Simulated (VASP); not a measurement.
Runs of VASP 6.6.1 on Pd. The structure is that of space group Pm-3m (No. 221), or close to it. The cells are those of the table. This isn't the form of Pd at room conditions, which is fcc.

```csv
task,spin,cell,k mesh,cutoff (eV),gap on the mesh (eV),pressure (GPa)
single point,off,"a = 2.639, b = 2.639, c = 2.561 Å, 1 atom",13 × 13 × 13,500,none,(a)
electric field gradients,off,"a = 2.626, b = 2.626, c = 2.587 Å, 1 atom",13 × 13 × 13,400,none,-0.7
electric field gradients,off,"a = 2.639, b = 2.639, c = 2.561 Å, 1 atom",13 × 13 × 13,400,none,(b)
single point,off,"a = 2.626, b = 2.626, c = 2.587 Å, 1 atom",13 × 13 × 13,500,none,-0.2
electric field gradients,"collinear, zero start","a = 2.639, b = 2.639, c = 2.561 Å, 1 atom","13 × 13 × 13, shifted",400,none,-0.1
```

Alike in all rows: level PBE; potentials or basis VASP PAW PBE potentials, release 64 (Pd); smearing fermi-dirac 0.03 eV.

Problem. Estimate the missing entries.

Solution. (a) 0.0; (b) -0.4.

Caveats: the stress differs along the axes, from -3 to 5 GPa (at least some runs); the stress differs along the axes, from -3 to 6 GPa (at least some runs).

A k mesh can miss the band edges, and the runs leave out spin-orbit coupling on Pd.

A gap of «none» marks levels without a gap at the run's occupations.

Timing: 5 timed runs behind this took 14 to 66 s of wall time each (median 22 s), on one MPI rank of Intel Xeon 8481C. Launch command: `mpirun -np 1 vasp_std > vasp.out`. The hosts were shared, so the times are rough.
